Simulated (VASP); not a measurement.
Input of a VASP 6.6.1 run:

INCAR

```
ALGO = Normal ; EDIFF = 1E-6
ENCUT = 520 ; GGA = CA
ISIF = 2 ; ISMEAR = 1
LASPH = T ; LCHARG = F
LREAL = F ; LWAVE = F
NBANDS = 22 ; NELM = 60
PREC = Accurate ; SIGMA = 0.15
```

Contents of KPOINTS:

```
k-points
0
Gamma
  13 13 7
```

Contents of POSCAR:

```
Rh
1.0
    2.6669361096      0.0000002819      0.0000000000
   -1.3334682989      2.3096342802      0.0000000000
    0.0000000000      0.0000000000      4.3089520325
Rh
2
Direct
    0.6666666667      0.3333333333      0.7500000000
    0.3333333333      0.6666666667      0.2500000000
```

Potentials or basis: VASP PAW LDA potentials, release 64 (Rh_pv).

The run is started by

```console
$ cat potpaw_LDA.64/Rh_pv/POTCAR > POTCAR
$ mpirun -np 1 vasp_std > vasp.out
```

Task: Estimate the pressure.

Result: 0.8 GPa.

Task: Predict the band gap on the k mesh.

Result: Zero (bands 15 and 16 overlap by 2.51 eV).

Stress tensor (GPa, compression positive):
```
0.75 0.00 0.00
0.00 0.75 0.00
0.00 0.00 0.97
```

Timing: the LDA single point behind this (2 atoms in its input) took 48 s of wall time on one MPI rank of Intel Xeon Platinum 8488C (Sapphire Rapids). The host was shared with other jobs, which can slow a run.
